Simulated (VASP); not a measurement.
# BeS (F-43m) in VASP: further runs

The runs below take BeS through G0W0 quasiparticle levels, with PBE.

Everything below comes from runs of VASP 6.6.1. Logs are shortened: lines on timing, memory, paths and dates and some standing lists are left out, and cuts for length are marked.

## 1. The cell of the first run

Symmetry: F-43m, No. 216, cubic system. Conventional cell: a = 4.869 Å, b = 4.869 Å, c = 4.869 Å, α = 90.00°, β = 90.00°, γ = 90.00°. Be (site symmetry -43m) has 4 S at 2.11 Å within 2.8 Å. S (site symmetry -43m) has 4 Be at 2.11 Å within 2.8 Å.

## 2. G0W0 quasiparticle levels, PBE

POSCAR reads:

```
BeS
1.0
    0.0000000000      2.4343066366      2.4343066366
    2.4343066366      0.0000000000      2.4343066366
    2.4343066366      2.4343066366      0.0000000000
Be S
1 1
Direct
    0.0000000000      0.0000000000      0.0000000000
    0.2500000000      0.2500000000      0.2500000000
```

INCAR.step1 reads:

```
SYSTEM = BeS
PREC     = Accurate       ! precision mode
ENCUT    = 500            ! plane-wave cutoff, eV
EDIFF    = 1E-8           ! SCF threshold, eV
ISMEAR   = 0              ! smearing method
SIGMA    = 0.01           ! smearing width, eV
LREAL    = .FALSE.        ! projectors in reciprocal space
LASPH    = .TRUE.         ! aspherical terms in the spheres
NELM     = 100            ! most SCF steps
ALGO     = Normal         ! electronic algorithm
LWAVE    = .TRUE.         ! write WAVECAR
LCHARG   = .FALSE.        ! write CHGCAR
GGA      = PE             ! functional
```

INCAR.step2 reads:

```
SYSTEM = BeS
PREC     = Accurate       ! precision mode
ENCUT    = 500            ! plane-wave cutoff, eV
EDIFF    = 1E-8           ! SCF threshold, eV
ISMEAR   = 0              ! smearing method
SIGMA    = 0.01           ! smearing width, eV
LREAL    = .FALSE.        ! projectors in reciprocal space
LASPH    = .TRUE.         ! aspherical terms in the spheres
NELM     = 1              ! most SCF steps
ALGO     = Exact          ! electronic algorithm
LWAVE    = .TRUE.         ! write WAVECAR
LCHARG   = .FALSE.        ! write CHGCAR
GGA      = PE             ! functional
NBANDS   = 79             ! bands
LOPTICS  = .TRUE.         ! frequency-dependent dielectric function
ISTART   = 1
```

INCAR.step3 reads:

```
SYSTEM = BeS
PREC     = Accurate       ! precision mode
ENCUT    = 500            ! plane-wave cutoff, eV
EDIFF    = 1E-8           ! SCF threshold, eV
ISMEAR   = 0              ! smearing method
SIGMA    = 0.01           ! smearing width, eV
LREAL    = .FALSE.        ! projectors in reciprocal space
LASPH    = .TRUE.         ! aspherical terms in the spheres
ALGO     = EVGW0          ! electronic algorithm
LWAVE    = .FALSE.        ! write WAVECAR
LCHARG   = .FALSE.        ! write CHGCAR
GGA      = PE             ! functional
NELMGW   = 1            
NBANDS   = 79             ! bands
ENCUTGW  = 100.0          ! cutoff of the response function
NOMEGA   = 48             ! frequency points
PRECFOCK = Fast         
ISTART   = 1            
NBANDSGW = 12
```

KPOINTS reads:

```
Automatic mesh
0
G
  4 4 4
  0 0 0
```

Potentials or basis: VASP PAW PBE potentials, release 64 (Be_GW, S_GW).

Launch:

```
$ cat potpaw_PBE.64/Be_GW/POTCAR potpaw_PBE.64/S_GW/POTCAR > POTCAR
$ cp INCAR.step1 INCAR
$ mpirun -np 1 vasp_std > vasp.out
$ cp INCAR.step2 INCAR
$ mpirun -np 1 vasp_std > vasp.out
$ cp INCAR.step3 INCAR
$ mpirun -np 1 vasp_std > vasp.out
```

OUTCAR:

```text
SYSTEM = BeS
   PREC = Accurate
   ENCUT = 500
   EDIFF = 1E-8
   ISMEAR = 0
   LREAL = .FALSE.
   LASPH = .TRUE.
   GGA = PE
   NELMGW = 1
   ENCUTGW = 100.0
   PRECFOCK = Fast
   ISTART = 1

 ion  position               nearest neighbor table
   1  0.000  0.000  0.000-   2 2.11   2 2.11   2 2.11   2 2.11
   2  0.250  0.250  0.250-   1 2.11   1 2.11   1 2.11   1 2.11

  LATTYP: Found a face centered cubic cell.
 ALAT       =     4.8686132732

  Lattice vectors:

 A1 = (   0.0000000000,   2.4343066366,   2.4343066366)
 A2 = (   2.4343066366,   0.0000000000,   2.4343066366)
 A3 = (   2.4343066366,   2.4343066366,   0.0000000000)

Analysis of symmetry for initial positions (statically):
=====================================================================
 Subroutine PRICEL returns:
 Original cell was already a primitive cell.

 Routine SETGRP: Setting up the symmetry group for a
 face centered cubic supercell.

 Subroutine GETGRP returns: Found 24 space group operations
 (whereof 24 operations were pure point group operations)
 out of a pool of 48 trial point group operations.

The static configuration has the point symmetry T_d .

Analysis of symmetry for dynamics (positions and initial velocities):
=====================================================================
 Subroutine PRICEL returns:
 Original cell was already a primitive cell.

 Routine SETGRP: Setting up the symmetry group for a
 face centered cubic supercell.

 Subroutine GETGRP returns: Found 24 space group operations
 (whereof 24 operations were pure point group operations)
 out of a pool of 48 trial point group operations.

The dynamic configuration has the point symmetry T_d .

 Subroutine INISYM returns: Found 24 space group operations
 (whereof 24 operations are pure point group operations),
 and found     1 'primitive' translations

----------------------------------------------------------------------------------------

                                     Primitive cell

  volume of cell :      28.8507

  direct lattice vectors                    reciprocal lattice vectors
     0.000000000  2.434306637  2.434306637    -0.205397296  0.205397296  0.205397296
     2.434306637  0.000000000  2.434306637     0.205397296 -0.205397296  0.205397296
     2.434306637  2.434306637  0.000000000     0.205397296  0.205397296 -0.205397296

  length of vectors
     3.442629460  3.442629460  3.442629460     0.355758552  0.355758552  0.355758552

  position of ions in fractional coordinates (direct lattice)
     0.000000000  0.000000000  0.000000000
     0.250000000  0.250000000  0.250000000

  ion indices of the primitive-cell ions
   primitive index   ion index
                 1           1
                 2           2

----------------------------------------------------------------------------------------

 KPOINTS: Automatic mesh

Automatic generation of k-mesh.
 Grid dimensions read from file:
 generate k-points for:    4    4    4

 Generating k-lattice:

  Cartesian coordinates                     Fractional coordinates (reciprocal lattice)
    -0.051349324  0.051349324  0.051349324     0.250000000  0.000000000  0.000000000
     0.051349324 -0.051349324  0.051349324     0.000000000  0.250000000  0.000000000
     0.051349324  0.051349324 -0.051349324     0.000000000  0.000000000  0.250000000

  Length of vectors
     0.088939638  0.088939638  0.088939638

  Shift w.r.t. Gamma in fractional coordinates (k-lattice)
     0.000000000  0.000000000  0.000000000

 Subroutine IBZKPT returns following result:
 ===========================================

 Found      8 irreducible k-points:

 Following reciprocal coordinates:
            Coordinates               Weight
  0.000000  0.000000  0.000000      1.000000
  0.250000  0.000000  0.000000      8.000000
  0.500000  0.000000  0.000000      4.000000
  0.250000  0.250000  0.000000      6.000000
  0.500000  0.250000  0.000000     24.000000
 -0.250000  0.250000  0.000000     12.000000
  0.500000  0.500000  0.000000      3.000000
 -0.250000  0.500000  0.250000      6.000000
   k-points           NKPTS =      8   k-points in BZ     NKDIM =     64   number of bands    NBANDS=     79
   number of dos      NEDOS =    301   number of ions     NIONS =      2
   total plane-waves  NPLWV =  21952
   dimension x,y,z NGX =    28 NGY =   28 NGZ =   28
   dimension x,y,z NGXF=    56 NGYF=   56 NGZF=   56
   ions per type =               1   1
   NGX,Y,Z   is equivalent  to a cutoff of  13.52, 13.52, 13.52 a.u.
   NGXF,Y,Z  is equivalent  to a cutoff of  27.04, 27.04, 27.04 a.u.
 SYSTEM =  BeS
   PREC   = accura    normal or accurate (medium, high low for compatibility)
   ISTART =      1    job   : 0-new  1-cont  2-samecut
   ICHARG =      0    charge: 1-file 2-atom 10-const
   ISPIN  =      1    spin polarized calculation?
   LNONCOLLINEAR =      F non collinear calculations
   LSORBIT =      F    spin-orbit coupling
   LASPH  =      T    aspherical Exc in radial PAW
   ENCUT  =  500.0 eV  36.75 Ry    6.06 a.u.   6.28  6.28  6.28*2*pi/ulx,y,z
   NELM   =     60;   NELMIN=  2; NELMDL=  0     # of ELM steps
   EDIFF  = 0.1E-07   stopping-criterion for ELM
   LREAL  =      F    real-space projection
   EDIFFG = 0.1E-06   stopping-criterion for IOM
   NSW    =      0    number of steps for IOM
   IBRION =     -1    ionic relax: 0-MD 1-quasi-New 2-CG
   NFREE  =      0    steps in history (QN), initial steepest desc. (CG)
   ISIF   =      0    stress and relaxation
   ISYM   =      3    0-nonsym 1-usesym 2-fastsym
   POTIM  = 0.5000    time-step for ionic-motion
   TEBEG  =    0.0;   TEEND  =   0.0 temperature during run
   PSTRESS=    0.0 pullay stress
   NELECT =       8.0000    total number of electrons
   NUPDOWN=      -1.0000    fix difference up-down
   EMIN   =  10.00;   EMAX   =-10.00  energy-range for DOS
   EFERMI =   0.00;   METHOD = LEGACY
   ISMEAR =     0;   SIGMA  =   0.01  broadening in eV -4-tet -1-fermi 0-gaus
   EFERMI_NEDOS =   21; number of points for ismear=-14 and -15
   IALGO  =     38    algorithm
   IMIX   =      4    mixing-type and parameters
     AMIX     =   0.40;   BMIX     =  1.00
     AMIX_MAG =   1.60;   BMIX_MAG =  1.00
  volume/ion in A,a.u.               =      14.43        97.35
  Fermi-wavevector in a.u.,A,eV,Ry     =   1.067545  2.017368 15.505913  1.139652
  Thomas-Fermi vector in A             =   2.203165
   LORBIT       =      0    0 simple, 1 ext, 2 COOP (PROOUT), +10 PAW based schemes
   GGA     = PE    functional components
   LHFCALC =     T    Hartree Fock is set to
   PRECFOCK=fast      Normal, Fast or Accurate (Low or Medium for compatibility)
   ENCUT4O =  -1.0   cutoff for four orbital integrals eV
   NKREDX  =     1    reduce k-point grid by
   NKREDY  =     1    reduce k-point grid by
   NKREDZ  =     1    reduce k-point grid by
   AEXX    =    1.0000 exact exchange contribution
   HFSCREEN=    0.0000 screening length (either q_TF or 0.3 A-1)
   HFSCREENC=   0.0000 screening length for correlation (either q_TF or 0.3 A-1)
   ENCUTFOCK=  -1.0 apply spherical cutoff to Coloumb kernel
   IVDW    =     0    specifies the selected vdW correction
   LEPSILON=     F    determine dielectric tensor
   LRPA    =     F    only Hartree local field effects (RPA)
   LRPAFORCE           =     F    calculate RPA forces
   ENCUTGW             = 100.0    cutoff for response function in eV
   ENCUTGWSOFT         =  80.0    soft cutoff for Coulomb kernel in GW response function in eV
   ENCUTLF             =  -1.0    cutoff for local field effects
   NELMGW              =     1    number of iterations in solving QP/BSE equation
   NELMHF              =     1    number of iterations in the inner HF iteration
   NKREDLFX            =     1    NKREDLFY  =   1   NKREDLFZ  =   1
 non-spin polarized calculation
 Gauss-broadening in eV      SIGMA  =   0.01
  energy-cutoff  :      500.00
  volume of cell :       28.85
 maximum number of plane-waves:       754
 NGX is ok and might be reduce to    28
  NGX = 14; NGY = 14; NGZ = 14
   NGX = 13   NGY = 13   NGZ = 13
 maximum number of plane-waves:        70
 NGX is ok and might be reduce to    14

 QP shifts <psi_nk| G(iteration)W_0 |psi_nk>: iteration 1
 for sc-GW calculations column KS-energies equals QP-energies in previous step
 and V_xc(KS)=  KS-energies - (<T + V_ion + V_H > + <T+V_H+V_ion>^1  + <V_x>^1)

 k-point   1 :       0.0000    0.0000    0.0000
  band No.  KS-energies  QP-energies   sigma(KS)   V_xc(KS)     V^pw_x(r,r')   Z            occupation Imag(sigma)

      1      -9.9238     -10.8193     -13.9648     -12.7969     -21.3167       0.7668       2.0000       1.5903
      2       3.6985       2.9134     -14.7013     -13.7029     -16.6002       0.7864       2.0000       0.0713
      3       3.6985       2.9134     -14.7013     -13.7029     -16.6002       0.7864       2.0000       0.0713
      4       3.6985       2.9134     -14.7013     -13.7029     -16.6002       0.7864       2.0000       0.0713
      5       9.3382      10.1318      -9.5193     -10.5184      -5.2071       0.7943       0.0000      -0.0893
      6       9.3382      10.1318      -9.5193     -10.5184      -5.2071       0.7943       0.0000      -0.0893
      7       9.3382      10.1318      -9.5193     -10.5184      -5.2071       0.7943       0.0000      -0.0893
      8       9.4800      10.0409      -9.7106     -10.4162      -5.2385       0.7949       0.0000      -0.0996
      9      16.3137      17.2299     -10.2414     -11.4347      -4.9428       0.7678       0.0000      -0.2093
     10      16.3137      17.2299     -10.2414     -11.4347      -4.9428       0.7678       0.0000      -0.2093
     11      18.4840      18.5455      -8.4437      -8.5247      -2.3184       0.7592       0.0000      -0.4737
     12      20.1712      20.3839      -8.4019      -8.6743      -2.2504       0.7806       0.0000      -0.5648

 k-point   2 :       0.2500    0.0000    0.0000
  band No.  KS-energies  QP-energies   sigma(KS)   V_xc(KS)     V^pw_x(r,r')   Z            occupation Imag(sigma)
[... 97 lines left out ...]
      1      -7.7559      -8.3353     -14.7367     -13.9285     -21.5811       0.7169       2.0000       1.0643
      2      -0.5221      -1.6762     -13.5290     -11.9915     -16.6418       0.7507       2.0000       0.1351
      3      -0.1174      -1.1990     -13.2219     -11.8017     -15.9977       0.7616       2.0000       0.1175
      4       0.3978      -0.6176     -13.0485     -11.7282     -15.5647       0.7690       2.0000       0.1026
      5      10.1403      10.6681      -9.8470     -10.5107      -5.6277       0.7954       0.0000      -0.0960
      6      11.7545      12.4201      -9.2532     -10.0920      -4.6353       0.7935       0.0000      -0.1131
      7      12.0695      12.7853      -9.2985     -10.2212      -4.1861       0.7757       0.0000      -0.1378
      8      12.4441      13.3269     -10.6553     -11.8058      -5.6127       0.7673       0.0000      -0.1393
      9      17.8162      18.8393     -10.5507     -11.9142      -4.5042       0.7503       0.0000      -0.3580
     10      17.9928      18.7030     -10.5348     -11.4961      -4.1889       0.7388       0.0000      -0.4395
     11      20.4504      21.4491     -10.4911     -11.8088      -4.0217       0.7579       0.0000      -0.5758
     12      22.0868      22.6255      -9.8687     -10.5489      -3.4749       0.7919       0.0000      -0.8486
```

Run time: 50 s. Hardware: 1 thread of Intel Xeon Platinum 8488C (Sapphire Rapids), shared host; peak memory 0.25 GiB.

Results:

| Item | Value |
| --- | --- |
| Quasiparticle gap | 4.28 eV |
| Least direct quasiparticle gap | 7.10 eV |
| Band gap of the starting levels on the mesh | 3.12 eV |
| Least direct gap of the starting levels on the mesh | 5.64 eV |

Caveat: the k points lie up to 0.56 Å⁻¹ apart; bands, screening cutoff and mesh are small and nothing is extrapolated, so the quasiparticle values aren't converged.

## 3. G0W0 quasiparticle levels, PBE

POSCAR is that of step 2.

INCAR.step1 reads:

```
SYSTEM = BeS
PREC     = Accurate       ! precision mode
ENCUT    = 500            ! plane-wave cutoff, eV
EDIFF    = 1E-8           ! SCF threshold, eV
ISMEAR   = 0              ! smearing method
SIGMA    = 0.01           ! smearing width, eV
LREAL    = .False.        ! projectors in reciprocal space
LASPH    = .True.         ! aspherical terms in the spheres
NELM     = 80             ! most SCF steps
ALGO     = Normal         ! electronic algorithm
LWAVE    = .True.         ! write WAVECAR
LCHARG   = .False.        ! write CHGCAR
GGA      = PE             ! functional
```

INCAR.step2 reads:

```
SYSTEM = BeS
PREC     = Accurate       ! precision mode
ENCUT    = 500            ! plane-wave cutoff, eV
EDIFF    = 1E-8           ! SCF threshold, eV
ISMEAR   = 0              ! smearing method
SIGMA    = 0.01           ! smearing width, eV
LREAL    = .False.        ! projectors in reciprocal space
LASPH    = .True.         ! aspherical terms in the spheres
NELM     = 1              ! most SCF steps
ALGO     = Exact          ! electronic algorithm
LWAVE    = .True.         ! write WAVECAR
LCHARG   = .False.        ! write CHGCAR
GGA      = PE             ! functional
NBANDS   = 42             ! bands
LOPTICS  = .True.         ! frequency-dependent dielectric function
ISTART   = 1
```

INCAR.step3 reads:

```
SYSTEM = BeS
PREC     = Accurate       ! precision mode
ENCUT    = 500            ! plane-wave cutoff, eV
EDIFF    = 1E-8           ! SCF threshold, eV
ISMEAR   = 0              ! smearing method
SIGMA    = 0.01           ! smearing width, eV
LREAL    = .False.        ! projectors in reciprocal space
LASPH    = .True.         ! aspherical terms in the spheres
ALGO     = EVGW0          ! electronic algorithm
LWAVE    = .False.        ! write WAVECAR
LCHARG   = .False.        ! write CHGCAR
GGA      = PE             ! functional
NELMGW   = 1            
NBANDS   = 42             ! bands
ENCUTGW  = 150.0          ! cutoff of the response function
NOMEGA   = 96             ! frequency points
PRECFOCK = Fast         
ISTART   = 1            
NBANDSGW = 12           
OMEGAMAX = 30
```

KPOINTS reads:

```
regular mesh
0
Gamma
  6 6 6
  0 0 0
```

Potentials or basis: VASP PAW PBE potentials, release 64 (Be_GW, S_GW).

Launch:

```
$ cat potpaw_PBE.64/Be_GW/POTCAR potpaw_PBE.64/S_GW/POTCAR > POTCAR
$ cp INCAR.step1 INCAR
$ mpirun -np 1 vasp_std > vasp.out
$ cp INCAR.step2 INCAR
$ mpirun -np 1 vasp_std > vasp.out
$ cp INCAR.step3 INCAR
$ mpirun -np 1 vasp_std > vasp.out
```

OUTCAR:

```text
SYSTEM = BeS
   PREC = Accurate
   ENCUT = 500
   EDIFF = 1E-8
   ISMEAR = 0
   LREAL = .False.
   LASPH = .True.
   GGA = PE
   NELMGW = 1
   ENCUTGW = 150.0
   PRECFOCK = Fast
   ISTART = 1

 ion  position               nearest neighbor table
   1  0.000  0.000  0.000-   2 2.11   2 2.11   2 2.11   2 2.11
   2  0.250  0.250  0.250-   1 2.11   1 2.11   1 2.11   1 2.11
[... 191 lines left out ...]
      2       3.6778       3.0188     -14.5371     -13.7009     -16.4466       0.7881       2.0000       0.0578
      3       3.6778       3.0188     -14.5371     -13.7009     -16.4466       0.7881       2.0000       0.0578
      4       3.6778       3.0188     -14.5371     -13.7009     -16.4466       0.7881       2.0000       0.0578
      5       9.3305      10.3227      -9.2798     -10.5231      -5.2873       0.7981       0.0000      -0.0795
      6       9.3305      10.3227      -9.2798     -10.5231      -5.2873       0.7981       0.0000      -0.0795
      7       9.3305      10.3227      -9.2798     -10.5231      -5.2873       0.7981       0.0000      -0.0795
      8       9.4633      10.1547      -9.5592     -10.4243      -5.3591       0.7992       0.0000      -0.0848
      9      16.3018      17.4467      -9.9540     -11.4373      -4.9615       0.7718       0.0000      -0.2119
     10      16.3018      17.4467      -9.9540     -11.4373      -4.9615       0.7718       0.0000      -0.2119
     11      18.4759      18.7165      -8.2210      -8.5390      -2.3399       0.7566       0.0000      -0.4571
     12      20.1641      20.5669      -8.1712      -8.6875      -2.2634       0.7801       0.0000      -0.5747
[... 228 lines left out ...]
      1      -7.7927      -8.3157     -14.6339     -13.9095     -21.5603       0.7220       2.0000       1.0656
      2      -0.8714      -1.9192     -13.2138     -11.8066     -16.5502       0.7445       2.0000       0.1343
      3       0.3067      -0.6351     -13.2994     -12.0648     -16.1133       0.7628       2.0000       0.1015
      4       0.5350      -0.3605     -13.0384     -11.8710     -15.6642       0.7671       2.0000       0.0943
      5       8.8194       9.4793      -9.1639      -9.9830      -5.3181       0.8056       0.0000      -0.0777
      6      10.3141      11.1673      -9.3331     -10.4029      -5.2079       0.7975       0.0000      -0.0879
      7      13.6230      14.5643      -9.5319     -10.7652      -4.4008       0.7632       0.0000      -0.1633
      8      14.0464      15.1281     -10.0757     -11.5035      -4.9587       0.7576       0.0000      -0.1645
      9      17.8920      19.1097     -10.2496     -11.8662      -4.4992       0.7533       0.0000      -0.3766
     10      18.0339      18.9123     -10.3087     -11.4925      -4.2236       0.7419       0.0000      -0.4419
     11      20.3550      21.5764     -10.1535     -11.7612      -4.0133       0.7597       0.0000      -0.5770
     12      21.8734      22.6850      -9.8147     -10.8458      -3.6642       0.7872       0.0000      -0.8235
```

OUTCAR.step1:

```text
SYSTEM = BeS
   PREC = Accurate
   ENCUT = 500
   EDIFF = 1E-8
   ISMEAR = 0
   LREAL = .False.
   LASPH = .True.
[... 386 lines left out ...]
      0.00000      0.00000      0.00000        -0.000000     -0.000000      0.000000
      1.21715      1.21715      1.21715         0.000000      0.000000     -0.000000
 -----------------------------------------------------------------------------------
    total drift:                                0.000000      0.000000      0.000000

  FREE ENERGIE OF THE ION-ELECTRON SYSTEM (eV)
  ---------------------------------------------------
  free  energy   TOTEN  =        -9.9534781758 eV

  energy  without entropy=       -9.9534781758  energy(sigma->0) =       -9.95347818
```

Wall time 5.9 min (1 thread of Intel Xeon 8259CL, shared host); peak memory 0.36 GiB.

What came out:

```
Quasiparticle gap                                   : 4.33 eV
Least direct quasiparticle gap                      : 7.15 eV
Band gap of the starting levels on the mesh         : 3.13 eV
Least direct gap of the starting levels on the mesh : 5.65 eV
```

Caveat: the k points lie up to 0.37 Å⁻¹ apart; bands, screening cutoff and mesh are small and nothing is extrapolated, so the quasiparticle values aren't converged.
